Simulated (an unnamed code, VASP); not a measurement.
# HgTe: VASP beside the unnamed code

The input INCAR:

```
PREC = Accurate ; ENCUT = 520
EDIFF = 1E-6 ; ISMEAR = 0
SIGMA = 0.15 ; LREAL = F
LASPH = T ; NELM = 60
ALGO = Normal ; ISIF = 2
LWAVE = F ; LCHARG = F
GGA = PE ; NBANDS = 16
```

KPOINTS

```
regular mesh
0
Gamma
  14 14 14
```

File POSCAR:

```
HgTe
1.0
    0.0000000000      3.1751475000      3.1267950000
    3.1751475000      0.0000000000      3.1267950000
    3.1751475000      3.1751475000      0.0000000000
Hg Te
1 1
Direct
    0.0000000000      0.0000000000      0.0000000000
    0.7500000000      0.7500000000      0.7500000000
```

Input for the unnamed code:

```yaml
crystal:
  lattice:
    - [0.0, 3.1751475, 3.126795]
    - [3.1751475, 0.0, 3.126795]
    - [3.1751475, 3.1751475, 0.0]
  atoms:
    - { symbol: Hg, position: [0.0, 0.0, 0.0] }
    - { symbol: Te, position: [0.75, 0.75, 0.75] }
basis:
  ecutwfc: 420
kpoints:
  mp_grid: { grid: [14, 14, 14] }
hamiltonian:
  xc: pbe
scf:
  occupations: { method: gaussian, width: 0.15 }
output:
  forces: true
  stress: true
  eigenvalues: true
  write_density: true
  write_potential: true
  elf: true
  volumetric_format: npy
```

Change from the starting cell: strain -0.015 along x and y, -0.030 along z, atoms carried along.

Alike in both runs: task single point; functional PBE; k mesh 14 × 14 × 14; occupations gaussian, width 0.15 eV; no spin polarisation.

|  | VASP | unnamed code |
| --- | --- | --- |
| version | VASP 6.6.1 | unnamed code |
| potentials or method | VASP PAW PBE potentials, release 64 (Hg, Te) | scalar-relativistic, plane waves, PAW |
| plane-wave cutoff (eV) | 520 | 420 |
| valence electrons in the cell | 18 | 36 |

```tsv
	VASP	unnamed code	unnamed code less VASP
gap on the k mesh at the Fermi level (eV)	none	none	-
pressure (GPa)	7.9	7.8	-0.11
traceless stress, the component that is largest in VASP (GPa)	0.08	0.08	0.000
```

A gap of «none» marks a metal or a gap that the smearing closes. VASP's potentials hold 18 valence electrons a cell and the unnamed code's 36, so a difference there can come from the potentials and not from the codes.

Neither program's run includes spin-orbit coupling.

Run times:

|  | VASP | unnamed code |
| --- | --- | --- |
| wall time | not given | 17 s |
| run on | 1 core | 1 thread |
| processor | Intel Xeon Platinum 8488C (Sapphire Rapids) | Intel Xeon 6975P-C (Granite Rapids) |
| launch command | `mpirun -np 1 vasp_std > vasp.out` | `dft run input.yaml --threads 1 --pin off --max-ram 2560MiB --backend cpu --events-out ev --progress --plain --runs-dir out` |

Each time is that of a single run on a host shared with other jobs, which can slow it. A run may also have computed things that aren't shown. The unnamed code was a development build. These times show the scale of the cost.
